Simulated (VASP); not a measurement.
Here is a VASP 6.6.1 calculation.

Contents of POSCAR:

```
GaF
1.0
    0.0000000000      2.8462400000      2.8462400000
    2.8462400000      0.0000000000      2.8462400000
    2.8462400000      2.8462400000      0.0000000000
Ga F
1 1
Direct
    0.2500000000      0.2500000000      0.2500000000
    0.0000000000      0.0000000000      0.0000000000
```

File INCAR.step1:

```
  PREC = Accurate
  ENCUT = 600
  EDIFF = 1E-5
  ISMEAR = -1
  SIGMA = 0.05
  LREAL = False
  LASPH = True
  NELM = 60
  ALGO = Normal
  LWAVE = True
  LCHARG = False
  GGA = PE
  NBANDS = 17
```

INCAR.step2

```
  PREC = Accurate
  ENCUT = 600
  EDIFF = 1E-7
  ISMEAR = -1
  SIGMA = 0.05
  LREAL = False
  LASPH = True
  NELM = 60
  ALGO = Normal
  ISIF = 3
  LWAVE = False
  LCHARG = False
  GGA = PE
  LHFCALC = True
  AEXX = 0.25
  PRECFOCK = Normal
  IBRION = 2
  NSW = 60
  EDIFFG = -0.01
  ISTART = 1
```

File KPOINTS:

```
Automatic mesh
0
Gamma
  4 4 4
```

Potentials or basis: VASP PAW PBE potentials, release 64 (Ga_d, F).

Launch:

```sh
$ cat potpaw_PBE.64/Ga_d/POTCAR potpaw_PBE.64/F/POTCAR > POTCAR
$ cp INCAR.step1 INCAR
$ mpirun -np 1 vasp_std > vasp.out
$ cp INCAR.step2 INCAR
$ mpirun -np 1 vasp_std > vasp.out
```

What does it give for the relaxed cell?

a = 4.001 Å, b = 4.001 Å, c = 4.001 Å, α = 60.00°, β = 60.00°, γ = 60.00°.

What does it give for the relaxed volume?

22.65 Å³/atom.

Final structure:
```
CELL_PARAMETERS angstrom
0.00000 2.82931 2.82931
2.82931 0.00000 2.82931
2.82931 2.82931 0.00000
ATOMIC_POSITIONS crystal
Ga 0.25000 0.25000 0.25000
F 0.00000 0.00000 0.00000
```

Caveat: the k points lie up to 0.48 Å⁻¹ apart in the final cell; the PAW data sets were made with another functional, which shifts forces and pressure a little.

The PBE0 cell relaxation behind this (2 atoms in its input) needed 63 min of wall time on one MPI rank of Intel Xeon Platinum 8488C (Sapphire Rapids). The host was shared with other jobs.
